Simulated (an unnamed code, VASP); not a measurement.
# Si in VASP and in the unnamed code

```
Si
1.0
     0.00000    2.72212    2.72212
     2.72212    0.00000    2.72212
     2.72212    2.72212    0.00000
Si
2
Direct
  0.00000 0.00000 0.00000
  0.25000 0.25000 0.25000
```

Alike in both runs: functional r2SCAN; k mesh 10 × 10 × 10; occupations gaussian, width 0.02 eV; no spin polarisation.

The unnamed code relaxed the structure, and its values are those at the end. VASP's run is a single point on that final structure, the one shown.

```csv
,VASP,unnamed code
version,VASP 6.6.1,unnamed code
potentials or method,"VASP PAW PBE potentials, release 64 (Si), cutoff 550 eV","scalar-relativistic, plane waves, PAW"
valence electrons in the cell,8,8
```

```csv
,VASP,unnamed code,unnamed code less VASP
gap on the k mesh at the Fermi level (eV),0.79,0.78,-0.015
least direct gap on the mesh (eV),2.76,2.74,-0.016
pressure (GPa),-0.2,0.0,+0.24
```

VASP's potentials were made for PBE, not for r2SCAN. The functional is the same, so the differences come from potentials, cutoffs and numerics.

Time and hardware:

- unnamed code: 8.2 s of wall time on 2 threads of an Intel Xeon Platinum 8259CL (Skylake/Cascade Lake), started by `dft run input.yaml --threads 2 --pin off --max-ram 5120MiB --backend cpu --events-out ev --progress --plain --runs-dir out`.

Each run was timed once on a host shared with other jobs, which can slow it. The unnamed code's time covers its whole relaxation, of 4 steps. The unnamed code was a development build.
